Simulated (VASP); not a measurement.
# Ca2C (Fm-3m) in VASP: notebook, part 2 of 2

VASP 6.6.1. The steps go on from the part before.

## (3) Vibrations by perturbation theory, PBEsol

This run uses another cell than the first one, of 19.91 Å³/atom.

INCAR reads:

```
SYSTEM = Ca2C
  PREC = Accurate
  ENCUT = 520
  EDIFF = 1E-8
  ISMEAR = 0
  SIGMA = 0.01
  LREAL = .False.
  LASPH = .True.
  NELM = 80
  ALGO = Normal
  ISIF = 2
  LWAVE = .False.
  LCHARG = .False.
  GGA = PS
  NBANDS = 19
  IBRION = 8
  NSW = 1
  LEPSILON = .True.
```

KPOINTS reads:

```
Automatic mesh
0
Gamma
  6 6 6
  0 0 0
```

POSCAR reads:

```
Ca2C
1.0
    0.0000000000      3.1027345946      3.1027345946
    3.1027345946      0.0000000000      3.1027345946
    3.1027345946      3.1027345946      0.0000000000
C Ca
1 2
Direct
    0.0000000000      0.0000000000      0.0000000000
    0.2500000000      0.2500000000      0.2500000000
    0.7500000000      0.7500000000      0.7500000000
```

Potentials or basis: VASP PAW PBE potentials, release 64 (C, Ca_sv).

Launch:

```sh
$ cat potpaw_PBE.64/C/POTCAR potpaw_PBE.64/Ca_sv/POTCAR > POTCAR
$ mpirun -np 1 vasp_std > vasp.out
```

OUTCAR:

```text
SYSTEM = Ca2C
   PREC = Accurate
   ENCUT = 520
   EDIFF = 1E-8
   ISMEAR = 0
   LREAL = .False.
   LASPH = .True.
   NELM = 80
   ISIF = 2
   GGA = PS
   IBRION = 8
   NSW = 1
   LEPSILON = .True.

 ion  position               nearest neighbor table
   1  0.000  0.000  0.000-
   2  0.250  0.250  0.250-   3 3.10   3 3.10   3 3.10   3 3.10   3 3.10   3 3.10
   3  0.750  0.750  0.750-   2 3.10   2 3.10   2 3.10   2 3.10   2 3.10   2 3.10

  LATTYP: Found a face centered cubic cell.
 ALAT       =     6.2054691892

  Lattice vectors:

 A1 = (   0.0000000000,   3.1027345946,   3.1027345946)
 A2 = (   3.1027345946,   0.0000000000,   3.1027345946)
 A3 = (   3.1027345946,   3.1027345946,   0.0000000000)

Analysis of symmetry for initial positions (statically):
=====================================================================
 Subroutine PRICEL returns:
 Original cell was already a primitive cell.

 Routine SETGRP: Setting up the symmetry group for a
 face centered cubic supercell.

 Subroutine GETGRP returns: Found 48 space group operations
 (whereof 48 operations were pure point group operations)
 out of a pool of 48 trial point group operations.

The static configuration has the point symmetry O_h .

Analysis of symmetry for dynamics (positions and initial velocities):
=====================================================================
 Subroutine PRICEL returns:
 Original cell was already a primitive cell.

 Routine SETGRP: Setting up the symmetry group for a
 face centered cubic supercell.

 Subroutine GETGRP returns: Found 48 space group operations
 (whereof 48 operations were pure point group operations)
 out of a pool of 48 trial point group operations.

The dynamic configuration has the point symmetry O_h .

 Subroutine INISYM returns: Found 48 space group operations
 (whereof 48 operations are pure point group operations),
 and found     1 'primitive' translations

----------------------------------------------------------------------------------------

                                     Primitive cell

  volume of cell :      59.7398

  direct lattice vectors                    reciprocal lattice vectors
     0.000000000  3.102734595  3.102734595    -0.161148169  0.161148169  0.161148169
     3.102734595  0.000000000  3.102734595     0.161148169 -0.161148169  0.161148169
     3.102734595  3.102734595  0.000000000     0.161148169  0.161148169 -0.161148169

  length of vectors
     4.387929344  4.387929344  4.387929344     0.279116817  0.279116817  0.279116817

[... 549 lines left out ...]

 Free energy of the ion-electron system (eV)
  ---------------------------------------------------
  ---------------------------------------------------
  free energy    TOTEN  =        -0.40359809 eV

  energy without entropy =       -0.40359809

------------------------ aborting loop because EDIFF is reached ----------------------------------------

 INTERNAL STRAIN TENSOR  FOR ION    2  DIRECTION 1   (eV/Angst):
 -----------------------------------------------------------------------------
     0.01000  0.00000  0.00000
     0.00000 -0.00493 -0.39031
     0.00000 -0.39031 -0.00493

 MACROSCOPIC STATIC DIELECTRIC TENSOR (including local field effects in DFT)
 ------------------------------------------------------
          32.411495    -0.000000     0.000000
          -0.000000    32.411495     0.000000
          -0.000000    -0.000000    32.411495
 ------------------------------------------------------

 PIEZOELECTRIC TENSOR (including local field effects)  for field in x, y, z        (e  Angst)
          XX          YY          ZZ          XY          YZ          ZX
  --------------------------------------------------------------------------------
  x     0.00000     0.00000     0.00000     0.00000     0.00000     0.00000
  y     0.00000     0.00000     0.00000     0.00000     0.00000     0.00000
  z     0.00000     0.00000     0.00000     0.00000     0.00000     0.00000

 PIEZOELECTRIC TENSOR (including local field effects)  for field in x, y, z        (C/m^2)
          XX          YY          ZZ          XY          YZ          ZX
  --------------------------------------------------------------------------------
  x     0.00000     0.00000     0.00000     0.00000     0.00000     0.00000
  y     0.00000     0.00000     0.00000     0.00000     0.00000     0.00000
  z     0.00000     0.00000     0.00000     0.00000     0.00000     0.00000

 BORN EFFECTIVE CHARGES (including local field effects) (in |e|, cummulative output)
 ---------------------------------------------------------------------------------
 ion    1
    1    -5.31667    -0.00000     0.00000
    2     0.00000    -5.31667     0.00000
    3    -0.00000    -0.00000    -5.31667
 ion    2
    1     2.65834     0.00000     0.00000
    2     0.00000     2.65834    -0.00000
    3     0.00000     0.00000     2.65834
 ion    3
    1     2.65834     0.00000     0.00000
    2     0.00000     2.65834    -0.00000
    3     0.00000     0.00000     2.65834

 INTERNAL STRAIN TENSOR FOR ION    3 for displacements in x,y,z  (eV/Angst):
          X           Y           Z          XY          YZ          ZX
  --------------------------------------------------------------------------------
  x     0.00000     0.00000     0.00000     0.00000     0.39031     0.00000
  y     0.00000     0.00000     0.00000     0.00000     0.00000     0.39031
  z     0.00000     0.00000     0.00000     0.39031     0.00000     0.00000

 SECOND DERIVATIVES (NOT SYMMETRIZED)
 ------------------------------------
               1X          1Y          1Z          2X          2Y          2Z          3X          3Y          3Z
  1X    -2.373141    0.000000    0.000000    1.186570    0.000000    0.000000    1.186570    0.000000    0.000000
  1Y     0.000000   -2.373141    0.000000    0.000000    1.186570    0.000000    0.000000    1.186570    0.000000
  1Z     0.000000    0.000000   -2.373141    0.000000    0.000000    1.186570    0.000000    0.000000    1.186570
  2X     1.183560    0.000000    0.000000   -4.345869    0.000000    0.000000    3.162309    0.000000    0.000000
  2Y     0.000000    1.183560    0.000000    0.000000   -4.345869    0.000000    0.000000    3.162309    0.000000
  2Z     0.000000    0.000000    1.183560    0.000000    0.000000   -4.345869    0.000000    0.000000    3.162309
  3X     1.183560    0.000000    0.000000    3.162309    0.000000    0.000000   -4.345869    0.000000    0.000000
  3Y     0.000000    1.183560    0.000000    0.000000    3.162309    0.000000    0.000000   -4.345869    0.000000
  3Z     0.000000    0.000000    1.183560    0.000000    0.000000    3.162309    0.000000    0.000000   -4.345869

 Eigenvectors and eigenvalues of the dynamical matrix
 ----------------------------------------------------

   1 f  =    7.450250 THz    46.811300 2PiTHz  248.513584 cm-1    30.811744 meV
             X         Y         Z           dx          dy          dz
      0.000000  0.000000  0.000000    -0.233033    0.902546    0.032790
      1.551367  1.551367  1.551367     0.063705   -0.246732   -0.008964
      4.654102  4.654102  4.654102     0.063705   -0.246732   -0.008964
[... 43 lines left out ...]
   9 f/i=    0.003183 THz     0.019999 2PiTHz    0.106173 cm-1     0.013164 meV
             X         Y         Z           dx          dy          dz
      0.000000  0.000000  0.000000     0.020347    0.357684    0.040966
      1.551367  1.551367  1.551367     0.037215    0.654206    0.074927
      4.654102  4.654102  4.654102     0.037215    0.654206    0.074927

--------------------------------------------------------------------------------------------------------

 MACROSCOPIC STATIC DIELECTRIC TENSOR IONIC CONTRIBUTION
 ------------------------------------------------------
          36.109869     0.000000     0.000000
          -0.000000    36.109869    -0.000000
           0.000000    -0.000000    36.109869
 ------------------------------------------------------

 ELASTIC MODULI CONTR FROM IONIC RELAXATION (kBar)
 Direction    XX          YY          ZZ          XY          YZ          ZX
 --------------------------------------------------------------------------------
 XX          -0.0000     -0.0000      0.0000      0.0000     -0.0000     -0.0000
 YY          -0.0000     -0.0000      0.0000      0.0000     -0.0000     -0.0000
 ZZ           0.0000      0.0000     -0.0000     -0.0000      0.0000      0.0000
 XY           0.0000      0.0000     -0.0000     -1.0883      0.0000      0.0000
 YZ          -0.0000     -0.0000      0.0000      0.0000     -1.0883     -0.0000
 ZX          -0.0000     -0.0000      0.0000      0.0000     -0.0000     -1.0883
 --------------------------------------------------------------------------------

 PIEZOELECTRIC TENSOR IONIC CONTR  for field in x, y, z        (C/m^2)
          XX          YY          ZZ          XY          YZ          ZX
  --------------------------------------------------------------------------------
  x     0.00000     0.00000    -0.00000    -0.00000     0.00000     0.00000
  y    -0.00000    -0.00000    -0.00000    -0.00000    -0.00000    -0.00000
  z     0.00000     0.00000     0.00000     0.00000     0.00000     0.00000
```

stdout:

```text
POSCAR found type information on POSCAR C Ca
 POSCAR found :  2 types and       3 ions
 scaLAPACK will be used
 -----------------------------------------------------------------------------
|                                                                             |
|                                                                             |
|     You enforced a specific xc type in the INCAR file but a different       |
[... 39 lines left out ...]
 force on displaced ion       1 direction 1 :  -2.373   0.000   0.000
 Born effective charge ion    1 direction 1 :  -5.332   0.000   0.000
 Linear response progress:
 first order change of Fermi-energy  -0.29029E+00
 force on displaced ion       2 direction 1 :  -4.346  -0.000  -0.000
 Born effective charge ion    2 direction 1 :   2.660   0.000   0.000
 Born effective charges drift removed
 Linear response finished
```

It took 14 min on 1 thread of Intel Xeon Platinum 8259CL at 2.50GHz (Skylake/Cascade Lake), shared host; peak memory 0.35 GiB.

What came out:

- Electronic dielectric tensor (diagonal): 32.41
- Born charges (mean of the diagonal): C -5.32; Ca +2.66 e
- Highest phonon frequency at Γ: 249 cm⁻¹

Phonon frequencies in cm⁻¹ (negative: imaginary):
```csv
q point,frequencies
"(0.000, 0.000, 0.000)",0 0 0 226 226 226 249 249 249
```

Electronic dielectric tensor:
```
32.41  0.00  0.00
 0.00 32.41  0.00
 0.00  0.00 32.41
```

Born effective charge tensors (e):
atom 1, C
```
-5.32  0.00  0.00
 0.00 -5.32  0.00
 0.00  0.00 -5.32
```
atom 2, Ca
```
2.66 0.00 0.00
0.00 2.66 0.00
0.00 0.00 2.66
```
atom 3, Ca
```
2.66 0.00 0.00
0.00 2.66 0.00
0.00 0.00 2.66
```

Caveat: the structure was generated, so it needn't be the stable form of Ca2C; the PAW data sets were made with another functional, which shifts forces and pressure a little.
